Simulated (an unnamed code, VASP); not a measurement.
Two plane-wave programs on NiSb2

```
Ni Sb
1.0
     5.58408    0.00000    0.00000
     0.00000    5.58408    0.00000
     0.00000    0.00000    3.68648
Ni Sb
2 4
Direct
  0.00000 0.00000 0.00000
  0.50000 0.50000 0.50000
  0.30300 0.30300 0.00000
  0.19700 0.80300 0.50000
  0.69700 0.69700 0.00000
  0.80300 0.19700 0.50000
```

Alike in both runs: task single point; functional RPBE; dispersion D3(BJ); k mesh 3 × 3 × 5; occupations methfessel-paxton of order 1, width 0.0315 eV; no spin polarisation.

|  | VASP | unnamed code |
| --- | --- | --- |
| version | VASP 6.6.1 | unnamed code |
| potentials or method | VASP PAW PBE potentials, release 64 (Ni, Sb) | PAW plane waves |
| plane-wave cutoff (eV) | 600 | 500 |
| valence electrons in the cell | 40 | 96 |

```csv
,VASP,unnamed code,unnamed code less VASP
gap on the k mesh at the Fermi level (eV),none,none,-
pressure (GPa),-4.4,-3.8,+0.56
"traceless stress, the component that is largest in VASP (GPa)",2.10,2.10,-0.005
rms of the force components (eV/Å),0.413,0.413,+0.0002
```

VASP's potentials were made for PBE, not for RPBE. Atom by atom the forces differ by 0.000 eV/Å (rms over components). A gap of «none» marks a metal or a gap that the smearing closes. VASP's potentials hold 40 valence electrons a cell and the unnamed code's 96, so a difference there can come from the potentials and not from the codes.

The k mesh is coarse, so the values compare programs but aren't converged. Spin-orbit coupling is off throughout.
